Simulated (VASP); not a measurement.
# YAl2N3 (I4/mmm) in VASP: a series of runs

The runs below take YAl2N3 through single point, with PBE.

Everything below comes from runs of VASP 6.6.1. Logs are shortened: lines on timing, memory, paths and dates and some standing lists are left out, and cuts for length are marked.

## 1. The cell of the first run

The structure is tetragonal, space group I4/mmm (No. 139). Conventional cell: a = 3.715 Å, b = 3.715 Å, c = 9.834 Å, α = 90.00°, β = 90.00°, γ = 90.00°. Y (site symmetry 4/mmm) has 12 N at 2.63 to 3.08 Å and 10 Al at 3.03 to 3.23 Å within 3.5 Å. Within 2.5 Å of Al (site symmetry 4mm) lie 5 N at 1.88 to 1.94 Å. Within 2.5 Å of N (site symmetry 4/mmm) lie 2 Al at 1.88 Å. N (site symmetry -4m2) has 4 Al at 1.94 Å and 4 N at 2.63 Å within 2.7 Å.

The cell was generated, and may not be a known phase.

## 2. Single point, PBE

INCAR reads:

```
  PREC = Accurate
  ENCUT = 600
  EDIFF = 1E-6
  ISMEAR = 0
  SIGMA = 0.15
  LREAL = False
  LASPH = True
  NELM = 120
  ALGO = Normal
  ISIF = 2
  LWAVE = False
  LCHARG = False
  GGA = PE
  NBANDS = 25
  GGA_COMPAT = False
```

KPOINTS reads:

```
Automatic mesh
0
Gamma
  4 4 4
```

POSCAR reads:

```
YAl2N3
1.0
   -1.8576348760      1.8576348760      4.9168512292
    1.8576348760     -1.8576348760      4.9168512292
    1.8576348760      1.8576348760     -4.9168512292
Y Al N
1 2 3
Direct
    0.5000000000      0.5000000000      0.0000000000
    0.8085697421      0.8085697421      0.0000000000
    0.1914302579      0.1914302579      0.0000000000
    0.0000000000      0.0000000000      0.0000000000
    0.7500000000      0.2500000000      0.5000000000
    0.2500000000      0.7500000000      0.5000000000
```

Potentials or basis: VASP PAW PBE potentials, release 64 (Y_sv, Al, N).

The run is started by

```bash
> cat potpaw_PBE.64/Y_sv/POTCAR potpaw_PBE.64/Al/POTCAR potpaw_PBE.64/N/POTCAR > POTCAR
> mpirun -np 1 vasp_std > vasp.out
```

OUTCAR:

```text
PREC = Accurate
   ENCUT = 600
   EDIFF = 1E-6
   ISMEAR = 0
   LREAL = False
   LASPH = True
   NELM = 120
   ISIF = 2
   GGA = PE

 ion  position               nearest neighbor table
   1  0.500  0.500  0.000-   4 2.63   4 2.63   4 2.63   4 2.63   3 3.03   2 3.03   3 3.23   3 3.23
                             2 3.23   2 3.23   2 3.23   3 3.23   2 3.23   3 3.23
   2  0.809  0.809  0.000-   4 1.88   5 1.94   6 1.94   5 1.94   6 1.94   3 2.87   3 2.87   3 2.87
                             3 2.87   1 3.03   1 3.23   1 3.23   1 3.23   1 3.23
   3  0.191  0.191  0.000-   4 1.88   6 1.94   5 1.94   5 1.94   6 1.94   2 2.87   2 2.87   2 2.87
                             2 2.87   1 3.03   1 3.23   1 3.23   1 3.23   1 3.23
   4  0.000  0.000  0.000-   2 1.88   3 1.88   1 2.63   1 2.63   1 2.63   1 2.63
   5  0.750  0.250  0.500-   2 1.94   3 1.94   2 1.94   3 1.94
   6  0.250  0.750  0.500-   2 1.94   3 1.94   2 1.94   3 1.94

  LATTYP: Found a body centered tetragonal cell.
 ALAT       =     3.7152697520
 C/A-ratio  =     2.6468340430

  Lattice vectors:

 A1 = (  -1.8576348760,   1.8576348760,   4.9168512292)
 A2 = (   1.8576348760,  -1.8576348760,   4.9168512292)
 A3 = (   1.8576348760,   1.8576348760,  -4.9168512292)

Analysis of symmetry for initial positions (statically):
=====================================================================
 Subroutine PRICEL returns:
 Original cell was already a primitive cell.

 Routine SETGRP: Setting up the symmetry group for a
 body centered tetragonal supercell.

 Subroutine GETGRP returns: Found 16 space group operations
 (whereof 16 operations were pure point group operations)
 out of a pool of 16 trial point group operations.

The static configuration has the point symmetry D_4h.

Analysis of symmetry for dynamics (positions and initial velocities):
=====================================================================
 Subroutine PRICEL returns:
 Original cell was already a primitive cell.

 Routine SETGRP: Setting up the symmetry group for a
 body centered tetragonal supercell.

 Subroutine GETGRP returns: Found 16 space group operations
 (whereof 16 operations were pure point group operations)
 out of a pool of 16 trial point group operations.

The dynamic configuration has the point symmetry D_4h.

 Subroutine INISYM returns: Found 16 space group operations
 (whereof 16 operations are pure point group operations),
 and found     1 'primitive' translations

----------------------------------------------------------------------------------------
[... 94 lines left out ...]
   NFREE  =      0    steps in history (QN), initial steepest desc. (CG)
   ISIF   =      2    stress and relaxation
   ISYM   =      2    0-nonsym 1-usesym 2-fastsym
   POTIM  = 0.5000    time-step for ionic-motion
   TEBEG  =    0.0;   TEEND  =   0.0 temperature during run
   PSTRESS=    0.0 pullay stress
   NELECT =      32.0000    total number of electrons
   NUPDOWN=      -1.0000    fix difference up-down
   EMIN   =  10.00;   EMAX   =-10.00  energy-range for DOS
   EFERMI =   0.00;   METHOD = LEGACY
   ISMEAR =     0;   SIGMA  =   0.15  broadening in eV -4-tet -1-fermi 0-gaus
   EFERMI_NEDOS =   21; number of points for ismear=-14 and -15
   IALGO  =     38    algorithm
   IMIX   =      4    mixing-type and parameters
     AMIX     =   0.40;   BMIX     =  1.00
     AMIX_MAG =   1.60;   BMIX_MAG =  1.00
  volume/ion in A,a.u.               =      11.31        76.33
  Fermi-wavevector in a.u.,A,eV,Ry     =   1.274194  2.407878 22.090017  1.623570
  Thomas-Fermi vector in A             =   2.406976
   LORBIT       =      0    0 simple, 1 ext, 2 COOP (PROOUT), +10 PAW based schemes
   GGA     = PE    functional components
   LHFCALC =     F    Hartree Fock is set to
   AEXX    =    0.0000 exact exchange contribution
   IVDW    =     0    specifies the selected vdW correction
   LEPSILON=     F    determine dielectric tensor
   LRPA    =     F    only Hartree local field effects (RPA)
 non-spin polarized calculation
 Gauss-broadening in eV      SIGMA  =   0.15
  energy-cutoff  :      600.00
  volume of cell :       67.87
 maximum number of plane-waves:      2296
 NGX is ok and might be reduce to    48

 number of electron      31.9999999 magnetization

 Free energy of the ion-electron system (eV)
  ---------------------------------------------------
  ext. energy  EPLUGINS =         0.00000000
  ---------------------------------------------------
  free energy    TOTEN  =       -45.53214732 eV

  energy without entropy =      -45.52922667  energy(sigma->0) =      -45.53068700

 E-fermi :   7.4573     XC(G=0): -11.3479

 val. band max:        7.2683448737   @ k =   0.5000   0.5000  -0.0000
 cond. band min:       7.5287153689   @ k =   0.5000   0.5000   0.5000
 fundamental gap:      0.2603704952
 Fermi energy:         7.4573497351

 k-point     1 :       0.0000    0.0000    0.0000
  band No.  band energies     occupation
      1     -36.2162      2.00000
      2     -16.3448      2.00000
      3     -15.9896      2.00000
      4     -15.9896      2.00000
      5      -9.1610      2.00000
      6      -6.4989      2.00000
[... 353 lines left out ...]
     24      14.8141      0.00000
     25      16.5511      0.00000

------------------------ aborting loop because EDIFF is reached ----------------------------------------

  FORCE on cell =-STRESS in cart. coord.  units (eV):
  Direction    XX          YY          ZZ          XY          YZ          ZX
  --------------------------------------------------------------------------------------
  -------------------------------------------------------------------------------------
  Total       -0.1028804     -0.1028804      0.0864304      0.0000000      0.0000000      0.0000000
  in kB       -2.4287078     -2.4287078      2.0403709      0.0000000      0.0000000      0.0000000
  external PRESSURE =      -0.9390149 kB  Pullay stress =       0.0000000 kB

 VOLUME and BASIS-vectors are now :
 -----------------------------------------------------------------------------
  energy-cutoff  :      600.00
  volume of cell :       67.87
      direct lattice vectors                 reciprocal lattice vectors
    -1.857634876  1.857634876  4.916851229     0.000000000  0.269159460  0.101691098
     1.857634876 -1.857634876  4.916851229     0.269159460  0.000000000  0.101691098
     1.857634876  1.857634876 -4.916851229     0.269159460  0.269159460  0.000000000

 POSITION                                       TOTAL-FORCE (eV/Angst)
 -----------------------------------------------------------------------------------
      0.00000      0.00000      4.91685         0.000000      0.000000      0.000000
      0.00000      0.00000      7.95123        -0.000000     -0.000000      0.001891
      0.00000      0.00000      1.88247         0.000000      0.000000     -0.001891
      0.00000      0.00000      0.00000         0.000000      0.000000      0.000000
      0.00000      1.85763      2.45843         0.000000      0.000000     -0.000000
      1.85763      0.00000      2.45843         0.000000      0.000000     -0.000000
 -----------------------------------------------------------------------------------
    total drift:                                0.000000     -0.000000      0.000000

  FREE ENERGIE OF THE ION-ELECTRON SYSTEM (eV)
  ---------------------------------------------------
  free  energy   TOTEN  =       -45.5321473199 eV

  energy  without entropy=      -45.5292266719  energy(sigma->0) =      -45.53068700
```

OSZICAR:

```text
N       E                     dE             d eps       ncg     rms          rms(c)
DAV:   1     0.140250213440E+03    0.14025E+03   -0.16789E+04   650   0.136E+03
DAV:   2    -0.449632410052E+02   -0.18521E+03   -0.17129E+03   882   0.293E+02
DAV:   3    -0.555702747287E+02   -0.10607E+02   -0.10465E+02   961   0.640E+01
DAV:   4    -0.558550318880E+02   -0.28476E+00   -0.28425E+00   844   0.897E+00
DAV:   5    -0.558595066410E+02   -0.44748E-02   -0.44734E-02   867   0.102E+00    0.209E+01
DAV:   6    -0.457830440460E+02    0.10076E+02   -0.25575E+01   778   0.325E+01    0.189E+01
DAV:   7    -0.456803618907E+02    0.10268E+00   -0.27315E+00   861   0.892E+00    0.165E+01
DAV:   8    -0.456346808428E+02    0.45681E-01   -0.18065E+00   814   0.722E+00    0.345E+00
DAV:   9    -0.455412075164E+02    0.93473E-01   -0.59244E-01   820   0.399E+00    0.181E+00
DAV:  10    -0.455330238911E+02    0.81836E-02   -0.28519E-02   770   0.117E+00    0.135E+00
DAV:  11    -0.455324693930E+02    0.55450E-03   -0.56630E-03   816   0.543E-01    0.196E-01
DAV:  12    -0.455321647466E+02    0.30465E-03   -0.12688E-03   776   0.270E-01    0.752E-02
DAV:  13    -0.455321460799E+02    0.18667E-04   -0.22880E-04   754   0.106E-01    0.419E-02
DAV:  14    -0.455321594975E+02   -0.13418E-04   -0.39165E-05   865   0.505E-02    0.303E-02
DAV:  15    -0.455321472708E+02    0.12227E-04   -0.27676E-05   817   0.439E-02    0.131E-02
DAV:  16    -0.455321473199E+02   -0.49071E-07   -0.35610E-06   785   0.122E-02
   1 F= -.45532147E+02 E0= -.45530687E+02  d E =-.292065E-02
```

It took 78 s on 1 thread of Intel Xeon (Emerald Rapids), shared host; peak memory 0.36 GiB.

Results:

| Item | Value |
| --- | --- |
| Free energy | -45.5321 eV |
| Pressure | -0.1 GPa |
| Band gap on the k mesh | 0.26 eV (least direct gap 1.00 eV) |

Stress tensor (GPa, compression positive):
```
-0.24  0.00  0.00
 0.00 -0.24  0.00
 0.00  0.00  0.20
```

Levels at points of the mesh, in eV from the valence-band top:
```csv
k point,band 13,band 14,band 15,band 16,band 17,band 18,band 19,band 20
"(0.00, 0.00, 0.00)",-2.18,-1.83,-0.55,-0.55,1.66,1.86,2.76,3.07
"(0.50, 0.00, 0.00)",-3.68,-3.12,-2.83,-1.38,2.68,3.00,3.34,3.81
"(0.50, 0.50, 0.00)",-2.68,-0.71,-0.02,0.00,1.35,1.83,3.69,3.99
"(0.50, 0.50, 0.50)",-1.74,-1.31,-0.74,-0.74,0.26,1.37,1.83,1.83
```

Caveat: the k points lie up to 0.45 Å⁻¹ apart; semilocal functionals underestimate gaps, and a narrow one can read as zero.

## 3. Single point, PBE

This run uses another cell than the first one, of 11.34 Å³/atom.

INCAR reads:

```
SYSTEM = YAl2N3
PREC = Accurate
ENCUT = 600
EDIFF = 1E-6
ISMEAR = 0
SIGMA = 0.15
LREAL = .FALSE.
LASPH = .TRUE.
NELM = 120
ALGO = Normal
ISIF = 2
LWAVE = .FALSE.
LCHARG = .TRUE.
GGA = PE
LELF = .TRUE.
LVHAR = .TRUE.
NBANDS = 25
GGA_COMPAT = .FALSE.
```

KPOINTS reads:

```
Automatic mesh
0
G
  4 4 4
  0 0 0
```

POSCAR reads:

```
YAl2N3
1.0
   -1.8584645152      1.8584645152      4.9269098793
    1.8584645152     -1.8584645152      4.9269098793
    1.8584645152      1.8584645152     -4.9269098793
Y Al N
1 2 3
Direct
    0.0000000000      0.0000000000      0.0000000000
    0.6914333491      0.6914333491      0.0000000000
    0.3085666509      0.3085666509      0.0000000000
    0.5000000000      0.5000000000      0.0000000000
    0.7500000000      0.2500000000      0.5000000000
    0.2500000000      0.7500000000      0.5000000000
```

Potentials or basis: VASP PAW PBE potentials, release 64 (Y_sv, Al, N).

The run is started by

```bash
> cat potpaw_PBE.64/Y_sv/POTCAR potpaw_PBE.64/Al/POTCAR potpaw_PBE.64/N/POTCAR > POTCAR
> mpirun -np 1 vasp_std > vasp.out
```

Run time: 90 s. Hardware: 1 thread of Intel Xeon 8481C, shared host; peak memory 0.35 GiB.

Results (log left out):

- Free energy: -45.5321 eV
- Pressure: -0.6 GPa
- Largest force: 0.010 eV/Å
- Band gap on the k mesh: 0.25 eV (least direct gap 0.99 eV)

Forces on the atoms (eV/Å):
```
Y    0.000  0.000  0.000
Al   0.000  0.000 -0.010
Al   0.000  0.000  0.010
N    0.000  0.000  0.000
N    0.000  0.000  0.000
N    0.000  0.000  0.000
```

Levels at points of the mesh, in eV from the valence-band top:
```csv
k point,band 13,band 14,band 15,band 16,band 17,band 18,band 19,band 20
"(0.00, 0.00, 0.00)",-2.18,-1.83,-0.56,-0.56,1.64,1.83,2.73,3.06
"(0.50, 0.00, 0.00)",-3.68,-3.12,-2.83,-1.39,2.66,2.98,3.33,3.79
"(0.50, 0.50, 0.00)",-2.69,-0.73,-0.02,0.00,1.33,1.81,3.66,3.97
"(0.50, 0.50, 0.50)",-1.74,-1.31,-0.74,-0.74,0.25,1.37,1.82,1.82
```

Caveat: the k points lie up to 0.45 Å⁻¹ apart; semilocal functionals underestimate gaps, and a narrow one can read as zero. A k mesh can miss the band edges.
